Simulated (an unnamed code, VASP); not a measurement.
WSe2 in VASP and in the unnamed code

```xyz
12
Lattice="3.3210 0.0000 0.0000 -1.6605 2.8761 0.0000 0.0000 0.0000 40.9218" Properties=species:S:1:pos:R:3 pbc="T T T"
Se    0.0000    1.9174    7.5000
Se    0.0000    1.9174   10.8561
Se    1.6605    0.9587   15.0219
Se    1.6605    0.9587   18.3780
Se    0.0000    1.9174   22.5438
Se    0.0000    1.9174   25.8999
Se    1.6605    0.9587   30.0657
Se    1.6605    0.9587   33.4218
W     1.6605    0.9587    9.1780
W     0.0000    1.9174   16.6999
W     1.6605    0.9587   24.2218
W     0.0000    1.9174   31.7437
```

Alike in both runs: task relaxation of the atoms; functional PBE; k mesh 9 × 9 × 1; occupations gaussian, width 0.05 eV; no spin polarisation.

|  | VASP | unnamed code |
| --- | --- | --- |
| version | VASP 6.6.1 | unnamed code |
| potentials or method | VASP PAW PBE potentials, release 64 (Se, W_sv) | scalar-relativistic, plane waves, PAW |
| plane-wave cutoff (eV) | 520 | 420 |
| valence electrons in the cell | 104 | 184 |

```csv
,VASP,unnamed code,unnamed code less VASP
"gap on the k mesh at the Fermi level, each at its own relaxed structure (eV)",1.53,1.53,-0.001
```

VASP's potentials hold 104 valence electrons a cell and the unnamed code's 184, so a difference there can come from the potentials and not from the codes. The unnamed code's warnings: xc potential rough in thin density.

Neither program's run includes spin-orbit coupling.

Time and hardware:

- unnamed code: 37 s of wall time on 4 threads of an Arm Neoverse V2, started by `dft run input.yaml --threads 4 --pin off --max-ram 8192MiB --backend cpu --events-out ev --progress --plain --runs-dir out`.

Each time is that of a single run on a host shared with other jobs, which can slow it. The unnamed code's time covers its whole relaxation, of 2 steps. The unnamed code was a development build.
